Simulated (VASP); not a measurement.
# BeSe (Cm) in VASP: relaxation of the atoms with r2SCAN

Aim: the relaxation of the atoms of BeSe with r2SCAN.

Program: VASP 6.6.1. These are calculated values, not measurements. Logs are shortened: lines on timing, memory, paths and dates and some standing lists are left out, and cuts for length are marked.

### Step 1. The cell of the first run

Symmetry: Cm, No. 8, monoclinic system. The conventional cell has a = 6.264 Å, b = 3.651 Å, c = 3.651 Å, α = 90.00°, β = 124.49°, γ = 90.00°. Be (site symmetry m) has 4 Se at 2.21 to 2.26 Å within 2.9 Å. Se (site symmetry m) has 4 Be at 2.21 to 2.26 Å within 2.9 Å.

### Step 2. Relaxation of the atoms, r2SCAN (shear of c along a, cell held: +2.0 %)

Contents of POSCAR:

```
BeSe
1.0
    2.5814836976      2.5814836976      0.0000000000
   -2.5814836976      2.5814836976      0.0000000000
    0.0730153851      0.0730153851      5.1629673952
Be Se
2 2
Direct
    0.0000000000      0.0000000000      0.0000000000
    0.5000000000      0.5000000000      0.5000000000
    0.5000000000      0.0000000000      0.7500000000
    0.0000000000      0.5000000000      0.2500000000
```

Contents of INCAR.step1:

```
ALGO = Normal ; EDIFF = 1E-5
EDIFFG = -0.01 ; ENCUT = 580
GGA = PE ; GGA_COMPAT = False
IBRION = 2 ; ISMEAR = 0
LASPH = True ; LCHARG = False
LREAL = False ; LWAVE = True
NELM = 120 ; NELMIN = 4
NSW = 100 ; PREC = Accurate
SIGMA = 0.02
```

Contents of INCAR.step2:

```
ALGO = Normal ; EDIFF = 1E-7
EDIFFG = -0.008 ; ENCUT = 580
GGA_COMPAT = False ; IBRION = 2
ISIF = 2 ; ISMEAR = 0
ISTART = 1 ; LASPH = True
LCHARG = False ; LMIXTAU = True
LREAL = False ; LWAVE = False
METAGGA = R2SCAN ; NELM = 120
NELMIN = 4 ; NSW = 60
PREC = Accurate ; SIGMA = 0.02
```

Contents of KPOINTS:

```
k-points
0
Gamma
  6 6 6
```

Potentials or basis: VASP PAW PBE potentials, release 64 (Be, Se).

Run with:

```bash
cat potpaw_PBE.64/Be/POTCAR potpaw_PBE.64/Se/POTCAR > POTCAR
cp INCAR.step1 INCAR
mpirun -np 1 vasp_std > vasp.out
cp INCAR.step2 INCAR
mpirun -np 1 vasp_std > vasp.out
```

OUTCAR:

```text
EDIFF = 1E-7
   EDIFFG = -0.008
   ENCUT = 580
   IBRION = 2
   ISIF = 2
   ISMEAR = 0
   ISTART = 1
   LASPH = True
   LREAL = False
   METAGGA = R2SCAN
   NELM = 120
   NELMIN = 4
   NSW = 60
   PREC = Accurate

 ion  position               nearest neighbor table
   1  0.000  0.000  0.000-   3 2.21   4 2.24   4 2.24   3 2.26
   2  0.500  0.500  0.500-   4 2.21   3 2.24   3 2.24   4 2.26
   3  0.500  0.000  0.750-   1 2.21   2 2.24   2 2.24   1 2.26
   4  0.000  0.500  0.250-   2 2.21   1 2.24   1 2.24   2 2.26

  LATTYP: Found a simple monoclinic cell.
 ALAT       =     3.6507692562
 B/A-ratio  =     1.0000000000
 C/A-ratio  =     1.4144963768
 COS(beta)  =    -0.0199960012

  Lattice vectors:

 A1 = (   2.5814836976,   2.5814836976,   0.0000000000)
 A2 = (   2.5814836976,  -2.5814836976,   0.0000000000)
 A3 = (  -0.0730153851,  -0.0730153851,  -5.1629673952)

Analysis of symmetry for initial positions (statically):
=====================================================================
 Subroutine PRICEL returns following result:

  LATTYP: Found a base centered monoclinic cell.
 ALAT       =     6.2642684229
 B/A-ratio  =     0.5827925960
 C/A-ratio  =     0.5827925960
 COS(beta)  =    -0.5663087321

  Lattice vectors:

 A1 = (  -2.5449760050,   0.0365076926,   2.5814836976)
 A2 = (   0.0365076925,  -2.5449760050,   2.5814836976)
 A3 = (   2.5814836976,   2.5814836976,   0.0000000000)

   2 primitive cells build up your supercell.

 Routine SETGRP: Setting up the symmetry group for a
 simple monoclinic supercell.

 Subroutine GETGRP returns: Found  2 space group operations
 (whereof  2 operations were pure point group operations)
 out of a pool of  4 trial point group operations.

The static configuration has the point symmetry C_1h.

Analysis of symmetry for dynamics (positions and initial velocities):
=====================================================================
 Subroutine PRICEL returns following result:

  LATTYP: Found a base centered monoclinic cell.
 ALAT       =     6.2642684229
 B/A-ratio  =     0.5827925960
 C/A-ratio  =     0.5827925960
 COS(beta)  =    -0.5663087321

  Lattice vectors:

 A1 = (  -2.5449760050,   0.0365076926,   2.5814836976)
 A2 = (   0.0365076925,  -2.5449760050,   2.5814836976)
 A3 = (   2.5814836976,   2.5814836976,   0.0000000000)

   2 primitive cells build up your supercell.

 Routine SETGRP: Setting up the symmetry group for a
 simple monoclinic supercell.

 Subroutine GETGRP returns: Found  2 space group operations
 (whereof  2 operations were pure point group operations)
 out of a pool of  4 trial point group operations.

The dynamic configuration has the point symmetry C_1h.

 Subroutine INISYM returns: Found  2 space group operations
 (whereof  2 operations are pure point group operations),
 and found     2 'primitive' translations

----------------------------------------------------------------------------------------

                                     Primitive cell

  volume of cell :      34.4063

  direct lattice vectors                    reciprocal lattice vectors
    -2.544976005  0.036507693  2.581483698    -0.193687065  0.193687065  0.193687065
     0.036507693 -2.544976005  2.581483698     0.193687065 -0.193687065  0.193687065
     2.581483698  2.581483698  0.000000000     0.193687065  0.193687065  0.188208767

  length of vectors
     3.625230166  3.625230166  3.650769256     0.335475837  0.335475837  0.332343043

  position of ions in fractional coordinates (direct lattice)
     0.000000000  0.000000000  0.000000000
     0.750000000  0.750000000  0.250000000

  ion indices of the primitive-cell ions
   primitive index   ion index
                 1           1
                 2           3

----------------------------------------------------------------------------------------

 KPOINTS: k-points

Automatic generation of k-mesh.
 Grid dimensions read from file:
 generate k-points for:    6    6    6

 Generating k-lattice:

  Cartesian coordinates                     Fractional coordinates (reciprocal lattice)
     0.032281177  0.032281177 -0.000913050     0.166666667  0.000000000  0.000000000
    -0.032281177  0.032281177  0.000000000     0.000000000  0.166666667  0.000000000
     0.000000000  0.000000000  0.032281177     0.000000000  0.000000000  0.166666667

  Length of vectors
     0.045661609  0.045652479  0.032281177

  Shift w.r.t. Gamma in fractional coordinates (k-lattice)
     0.000000000  0.000000000  0.000000000

 Subroutine IBZKPT returns following result:
 ===========================================

 Found     80 irreducible k-points:

 Following reciprocal coordinates:
            Coordinates               Weight
  0.000000  0.000000  0.000000      1.000000
  0.166667  0.000000 -0.000000      2.000000
  0.333333  0.000000 -0.000000      2.000000
  0.500000  0.000000 -0.000000      1.000000
  0.000000  0.166667  0.000000      2.000000
  0.166667  0.166667 -0.000000      4.000000
[... 16 lines left out ...]
  0.000000  0.166667  0.166667      4.000000
  0.166667  0.166667  0.166667      4.000000
 [... further k-points ...]
   k-points           NKPTS =     80   k-points in BZ     NKDIM =     80   number of bands    NBANDS=     12
   number of dos      NEDOS =    301   number of ions     NIONS =      4
   total plane-waves  NPLWV =  37800
   dimension x,y,z NGX =    30 NGY =   30 NGZ =   42
   dimension x,y,z NGXF=    60 NGYF=   60 NGZF=   84
   ions per type =               2   2
   NGX,Y,Z   is equivalent  to a cutoff of  13.66, 13.66, 13.52 a.u.
   NGXF,Y,Z  is equivalent  to a cutoff of  27.32, 27.32, 27.04 a.u.
 SYSTEM =  unknown system
   PREC   = accura    normal or accurate (medium, high low for compatibility)
   ISTART =      1    job   : 0-new  1-cont  2-samecut
   ICHARG =      0    charge: 1-file 2-atom 10-const
   ISPIN  =      1    spin polarized calculation?
   LNONCOLLINEAR =      F non collinear calculations
   LSORBIT =      F    spin-orbit coupling
   LASPH  =      T    aspherical Exc in radial PAW
   ENCUT  =  580.0 eV  42.63 Ry    6.53 a.u.   7.17  7.17 10.14*2*pi/ulx,y,z
   NELM   =    120;   NELMIN=  4; NELMDL=  0     # of ELM steps
   EDIFF  = 0.1E-06   stopping-criterion for ELM
   LREAL  =      F    real-space projection
   EDIFFG = -.8E-02   stopping-criterion for IOM
   NSW    =     60    number of steps for IOM
   IBRION =      2    ionic relax: 0-MD 1-quasi-New 2-CG
   NFREE  =      1    steps in history (QN), initial steepest desc. (CG)
   ISIF   =      2    stress and relaxation
   ISYM   =      2    0-nonsym 1-usesym 2-fastsym
   POTIM  = 0.5000    time-step for ionic-motion
   TEBEG  =    0.0;   TEEND  =   0.0 temperature during run
   PSTRESS=    0.0 pullay stress
   NELECT =      16.0000    total number of electrons
   NUPDOWN=      -1.0000    fix difference up-down
   EMIN   =  10.00;   EMAX   =-10.00  energy-range for DOS
   EFERMI =   0.00;   METHOD = LEGACY
   ISMEAR =     0;   SIGMA  =   0.02  broadening in eV -4-tet -1-fermi 0-gaus
   EFERMI_NEDOS =   21; number of points for ismear=-14 and -15
   IALGO  =     38    algorithm
   IMIX   =      4    mixing-type and parameters
     AMIX     =   0.40;   BMIX     =  1.00
     AMIX_MAG =   1.60;   BMIX_MAG =  1.00
  volume/ion in A,a.u.               =      17.20       116.09
  Fermi-wavevector in a.u.,A,eV,Ry     =   1.006682  1.902352 13.788249  1.013408
  Thomas-Fermi vector in A             =   2.139439
   LORBIT       =      0    0 simple, 1 ext, 2 COOP (PROOUT), +10 PAW based schemes
   METAGGA = R2SCAN    functional components
   LHFCALC =     F    Hartree Fock is set to
   AEXX    =    0.0000 exact exchange contribution
   IVDW    =     0    specifies the selected vdW correction
   LEPSILON=     F    determine dielectric tensor
   LRPA    =     F    only Hartree local field effects (RPA)
 conjugate gradient relaxation of ions
 non-spin polarized calculation
 Gauss-broadening in eV      SIGMA  =   0.02
  energy-cutoff  :      580.00
  volume of cell :       68.81
 maximum number of plane-waves:      2206
 NGX is ok and might be reduce to    30
   NGX = 15   NGY = 15   NGZ = 21

--------------------------------------- Ionic step        1  -------------------------------------------

 number of electron      16.0000002 magnetization

 Free energy of the ion-electron system (eV)
  ---------------------------------------------------
  ext. energy  EPLUGINS =         0.00000000
  ---------------------------------------------------
  free energy    TOTEN  =       -41.04946159 eV

  energy without entropy =      -41.04946159  energy(sigma->0) =      -41.04946159

------------------------ aborting loop because EDIFF is reached ----------------------------------------

  FORCE on cell =-STRESS in cart. coord.  units (eV):
  Direction    XX          YY          ZZ          XY          YZ          ZX
  --------------------------------------------------------------------------------------
  -------------------------------------------------------------------------------------
  Total        0.1138042      0.1138042      0.1078356      0.0073627     -0.4854902     -0.4854903
  in kB        2.6497237      2.6497237      2.5107560      0.1714273    -11.3037592    -11.3037613
  external PRESSURE =       2.6034011 kB  Pullay stress =       0.0000000 kB
[... 61 lines left out ...]
  energy  without entropy=      -41.0502076698  energy(sigma->0) =      -41.05020767

--------------------------------------- Ionic step        3  -------------------------------------------

 number of electron      16.0000002 magnetization

 Free energy of the ion-electron system (eV)
  ---------------------------------------------------
  ext. energy  EPLUGINS =         0.00000000
  ---------------------------------------------------
  free energy    TOTEN  =       -41.05027470 eV

  energy without entropy =      -41.05027470  energy(sigma->0) =      -41.05027470

 E-fermi :   3.1995     XC(G=0):  -9.8072

 val. band max:        3.0878564209   @ k =   0.0000   0.0000   0.0000
 cond. band min:       6.1259452105   @ k =   0.5000   0.5000  -0.0000
 fundamental gap:      3.0380887896
 Fermi energy:         3.1994632628

 k-point     1 :       0.0000    0.0000    0.0000
  band No.  band energies     occupation
      1     -11.2489      2.00000
      2      -9.3800      2.00000
      3      -2.1705      2.00000
      4       0.3291      2.00000
      5       0.3358      2.00000
      6       2.9347      2.00000
      7       3.0092      2.00000
      8       3.0879      2.00000
      9       6.1351      0.00000
     10       7.6905      0.00000
     11       7.9926      0.00000
     12       8.5144      0.00000
[... 331 lines left out ...]
 k-point    24 :       0.1667    0.1667    0.1667
  band No.  band energies     occupation
      1     -10.8021      2.00000
      2      -9.4669      2.00000
      3      -1.7502      2.00000
      4      -0.3565      2.00000
      5       0.2333      2.00000
      6       0.6310      2.00000
      7       1.7611      2.00000
      8       2.5028      2.00000
      9       8.2661      0.00000
     10       8.3601      0.00000
     11       9.4232      0.00000
     12       9.5985      0.00000

 [... further k-points ...]

------------------------ aborting loop because EDIFF is reached ----------------------------------------

  FORCE on cell =-STRESS in cart. coord.  units (eV):
  Direction    XX          YY          ZZ          XY          YZ          ZX
  --------------------------------------------------------------------------------------
  -------------------------------------------------------------------------------------
  Total        0.1045433      0.1045433      0.0971841     -0.0101703     -0.4267218     -0.4267218
  in kB        2.4341010      2.4341010      2.2627565     -0.2367965     -9.9354429     -9.9354433
  external PRESSURE =       2.3769862 kB  Pullay stress =       0.0000000 kB
[... 19 lines left out ...]
  FREE ENERGIE OF THE ION-ELECTRON SYSTEM (eV)
  ---------------------------------------------------
  free  energy   TOTEN  =       -41.0502747022 eV

  energy  without entropy=      -41.0502747022  energy(sigma->0) =      -41.05027470

 reached required accuracy - stopping structural energy minimisation
```

Wall time 13 min (1 thread of Oxide Virtual Turin-like, shared host); peak memory 0.23 GiB.

What came out:

```
Free energy                  : -41.0503 eV
Energy gained by relaxing    : 0.2 meV/atom
Ionic steps                  : 3
Pressure after relaxing      : 0.2 GPa
Largest force after relaxing : 0.004 eV/Å
Band gap on the k mesh       : 3.04 eV
```

Forces on the atoms (eV/Å):
```
Be   0.000  0.000 -0.004
Be   0.000  0.000 -0.004
Se   0.000  0.000  0.004
Se   0.000  0.000  0.004
```

Stress tensor (GPa, compression positive):
```
 0.24 -0.02 -0.99
-0.02  0.24 -0.99
-0.99 -0.99  0.23
```

The path:
```tsv
step	energy change (eV)	largest force (eV/Å)	pressure (GPa)
1	0.0000	0.0776	0.26
2	-0.0007	0.0226	0.24
3	-0.0008	0.0039	0.24
```

Final structure:
```
Be Se
1.0
     2.58148    2.58148    0.00000
    -2.58148    2.58148    0.00000
     0.07302    0.07302    5.16297
Be Se
2 2
Direct
  0.99855 0.00000 0.00010
  0.49855 0.50000 0.50010
  0.50145 0.00000 0.74990
  0.00145 0.50000 0.24990
```

Levels at points of the mesh, in eV from the valence-band top:
| k point | band 4 | band 5 | band 6 | band 7 | band 8 | band 9 | band 10 | band 11 | band 12 |
| --- | --- | --- | --- | --- | --- | --- | --- | --- | --- |
| (0.00, 0.00, 0.00) | -2.76 | -2.75 | -0.15 | -0.08 | 0.00 | 3.05 | 4.60 | 4.90 | 5.43 |
| (0.50, 0.00, 0.00) | -4.59 | -3.24 | -3.24 | -1.23 | -1.23 | 5.57 | 5.57 | 7.67 | 7.67 |
| (0.00, 0.50, 0.00) | -4.59 | -3.24 | -3.24 | -1.23 | -1.23 | 5.57 | 5.57 | 7.62 | 7.62 |
| (0.50, 0.50, 0.00) | -5.26 | -2.84 | -2.84 | -2.67 | -2.67 | 3.04 | 3.04 | 4.61 | 4.61 |
| (0.00, 0.00, 0.50) | -3.03 | -1.72 | -1.72 | -1.72 | -1.72 | 4.24 | 4.24 | 6.25 | 6.25 |
| (0.50, 0.00, 0.50) | -5.86 | -1.25 | -1.22 | -1.10 | -1.06 | 4.71 | 4.95 | 6.37 | 6.44 |
| (0.00, 0.50, 0.50) | -5.87 | -1.18 | -1.18 | -1.13 | -1.13 | 4.83 | 4.83 | 6.42 | 6.42 |
| (0.50, 0.50, 0.50) | -4.58 | -3.92 | -3.92 | -3.37 | -3.37 | 6.52 | 6.52 | 7.75 | 7.75 |

Caveat: the cell differs from its parent crystal (shear of c along a, cell held: +2.0 %); the PAW data sets were made with another functional, which shifts forces and pressure a little. A k mesh can miss the band edges.
